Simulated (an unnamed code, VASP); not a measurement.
MgS: VASP beside the unnamed code

INCAR

```
PREC = Accurate ; ENCUT = 520
EDIFF = 1E-6 ; ISMEAR = 0
SIGMA = 0.05 ; LREAL = F
LASPH = T ; NELM = 60
ALGO = Normal ; ISIF = 2
LWAVE = F ; LCHARG = T
GGA = PE ; LELF = T
LVHAR = T ; NBANDS = 11
```

The input KPOINTS:

```
Automatic mesh
0
Gamma
  10 10 10
```

The input POSCAR:

```
MgS
1.0
    0.0000000000      2.8331200468      2.8331200468
    2.8331200468      0.0000000000      2.8331200468
    2.8331200468      2.8331200468      0.0000000000
Mg S
1 1
Direct
    0.0000000000      0.0000000000      0.0000000000
    0.7500000000      0.7500000000      0.7500000000
```

Input for the unnamed code:

```yaml
crystal:
  lattice:
    - [0.0, 2.8331200468, 2.8331200468]
    - [2.8331200468, 0.0, 2.8331200468]
    - [2.8331200468, 2.8331200468, 0.0]
  atoms:
    - { symbol: Mg, position: [0.0, 0.0, 0.0] }
    - { symbol: S, position: [0.75, 0.75, 0.75] }
basis:
  ecutwfc: 420
  fft_grid_basis: typed
kpoints:
  mp_grid: { grid: [10, 10, 10] }
hamiltonian:
  xc: pbe
  pseudopotentials: { kind: paw }
scf:
  occupations: { method: gaussian, width: 0.05 }
output:
  forces: true
  stress: true
  eigenvalues: true
  bader: true
  write_density: true
  volumetric_format: npy
  elf: true
```

Alike in both runs: task single point; functional PBE; k mesh 10 × 10 × 10; occupations gaussian, width 0.05 eV; no spin polarisation.

|  | VASP | unnamed code |
| --- | --- | --- |
| version | VASP 6.6.1 | unnamed code |
| potentials or method | VASP PAW PBE potentials, release 64 (Mg, S) | scalar-relativistic, plane waves, PAW |
| plane-wave cutoff (eV) | 520 | 420 |
| valence electrons in the cell | 8 | 16 |

The unnamed code gave:

```
gap on the k mesh at the Fermi level (eV) : 3.45
pressure (GPa)                            : 0.9
```

Which values does VASP return?

gap on the k mesh at the Fermi level (eV): 3.45; pressure (GPa): 0.8.

The functional is the same, so the differences come from potentials, cutoffs and numerics. VASP's potentials hold 8 valence electrons a cell and the unnamed code's 16, so a difference there can come from the potentials and not from the codes.

How long it took:

- unnamed code: 21 s of wall time on 1 thread of an Arm Neoverse N1, started by `dft run input.yaml --threads 1 --pin off --max-ram 2560MiB --backend cpu --events-out ev --progress --plain --runs-dir out`.

Each run was timed once on a shared host, so it is rough. A time includes anything else that the run computed. The unnamed code was a development build.
